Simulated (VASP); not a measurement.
Input of a VASP 6.6.1 run:

INCAR

```
ALGO = Normal
EDIFF = 1E-7
EDIFFG = -0.005
ENCUT = 450
GGA = PS
GGA_COMPAT = F
IBRION = 2
ISIF = 2
ISMEAR = 0
LASPH = T
LCHARG = F
LREAL = F
LWAVE = F
NELM = 120
NELMDL = -8
NELMIN = 4
NSW = 60
PREC = Accurate
SIGMA = 0.01
```

File KPOINTS:

```
k-points
0
Gamma
  1 1 1
```

The input POSCAR:

```
Br
1.0
   13.0000000000      0.0000000000      0.0000000000
    0.0000000000     13.3000000000      0.0000000000
    0.0000000000      0.0000000000     13.6000000000
Br
2
Direct
    0.4111538462      0.5000000000      0.5000000000
    0.5888461538      0.5000000000      0.5000000000
```

Potentials or basis: VASP PAW PBE potentials, release 64 (Br).

Run with:

```sh
$ cat potpaw_PBE.64/Br/POTCAR > POTCAR
$ mpirun -np 1 vasp_gam > vasp.out
```

Task: What does it give for the energy gained by relaxing?

Result: 2.1 meV/atom.

Task: What does it give for the gap between the frontier levels?

Result: 2.27 eV.

Step by step:
| step | energy change (eV) | largest force (eV/Å) | pressure (GPa) |
| --- | --- | --- | --- |
| 1 | 0.0000 | 0.3507 | -0.02 |
| 2 | -0.0035 | 0.1591 | 0.01 |
| 3 | -0.0043 | 0.0005 | 0.00 |

Caveat: the PAW data sets were made with another functional, which shifts forces and pressure a little.

The PBEsol relaxation behind this (2 atoms in its input) took 5.8 min on one MPI rank of Intel Xeon (Emerald Rapids). The host was shared with other jobs.
